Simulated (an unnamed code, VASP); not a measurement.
# Ga4As3P: VASP beside the unnamed code

The input INCAR:

```
ALGO = Normal
EDIFF = 1E-7
ENCUT = 520
GGA = PE
ISIF = 2
ISMEAR = 0
LASPH = True
LCHARG = False
LREAL = False
LWAVE = False
NBANDS = 46
NELM = 60
PREC = Accurate
SIGMA = 0.1
```

File KPOINTS:

```
k-points
0
Gamma
  4 4 2
```

Contents of POSCAR:

```
Ga4As3P
1.0
    3.8849205900      0.0000000000      0.0000000000
    0.0000000000      3.8849205900      0.0000000000
    0.0000000000      0.0000000000     10.9882147800
Ga P As
4 1 3
Direct
    0.5000000000      0.0000000000      0.8750000000
    0.0000000000      0.5000000000      0.1250000000
    0.5000000000      0.0000000000      0.3750000000
    0.0000000000      0.5000000000      0.6250000000
    0.0000000000      0.0000000000      0.0000000000
    0.5000000000      0.5000000000      0.2500000000
    0.0000000000      0.0000000000      0.5000000000
    0.5000000000      0.5000000000      0.7500000000
```

Input for the unnamed code:

```yaml
crystal:
  lattice:
    - [3.88492059, 0.0, 0.0]
    - [0.0, 3.88492059, 0.0]
    - [0.0, 0.0, 10.98821478]
  atoms:
    - { symbol: Ga, position: [0.5, 0.0, 0.875] }
    - { symbol: Ga, position: [0.0, 0.5, 0.125] }
    - { symbol: Ga, position: [0.5, 0.0, 0.375] }
    - { symbol: Ga, position: [0.0, 0.5, 0.625] }
    - { symbol: P, position: [0.0, 0.0, 0.0] }
    - { symbol: As, position: [0.5, 0.5, 0.25] }
    - { symbol: As, position: [0.0, 0.0, 0.5] }
    - { symbol: As, position: [0.5, 0.5, 0.75] }
basis:
  ecutwfc: 420
kpoints:
  mp_grid: { grid: [4, 4, 2] }
hamiltonian:
  xc: pbe
scf:
  occupations: { method: gaussian, width: 0.1 }
  lower_state_search: "off"
output:
  forces: true
  stress: true
  eigenvalues: true
```

Alike in both runs: task single point; functional PBE; k mesh 4 × 4 × 2; occupations gaussian, width 0.1 eV; no spin polarisation.

```csv
,VASP,unnamed code
version,VASP 6.6.1,unnamed code
potentials or method,"VASP PAW PBE potentials, release 64 (Ga_d, P, As)","scalar-relativistic, plane waves, PAW"
plane-wave cutoff (eV),520,420
valence electrons in the cell,72,102
```

The unnamed code gave:

* gap on the k mesh at the Fermi level (eV): 1.29
* least direct gap on the mesh (eV): 1.29
* pressure (GPa): 8.6
* traceless stress, the component that is largest in VASP (GPa): -0.80
* rms of the force components (eV/Å): 0.240

Question: What did VASP give for the same quantities?

Answer: gap on the k mesh at the Fermi level (eV): 1.29; least direct gap on the mesh (eV): 1.29; pressure (GPa): 8.8; traceless stress, the component that is largest in VASP (GPa): -0.80; rms of the force components (eV/Å): 0.246.

Atom by atom the forces differ by 0.007 eV/Å (rms over components). VASP's potentials hold 72 valence electrons a cell and the unnamed code's 102, so a difference there can come from the potentials and not from the codes.

Time and hardware:

|  | VASP | unnamed code |
| --- | --- | --- |
| wall time | not given | 3 s |
| run on | 1 core | 1 thread |
| processor | Intel Xeon Platinum 8259CL (Skylake/Cascade Lake) | AMD EPYC 9R45 (Zen 5) |
| launch command | `mpirun -np 1 vasp_std > vasp.out` | `dft run input.yaml --threads 1 --pin off --max-ram 2560MiB --backend cpu --events-out ev --progress --plain --runs-dir out` |

Each time is that of a single run on a host shared with other jobs, which can slow it. A time includes anything else that the run computed. The unnamed code was a development build. These times show the scale of the cost.
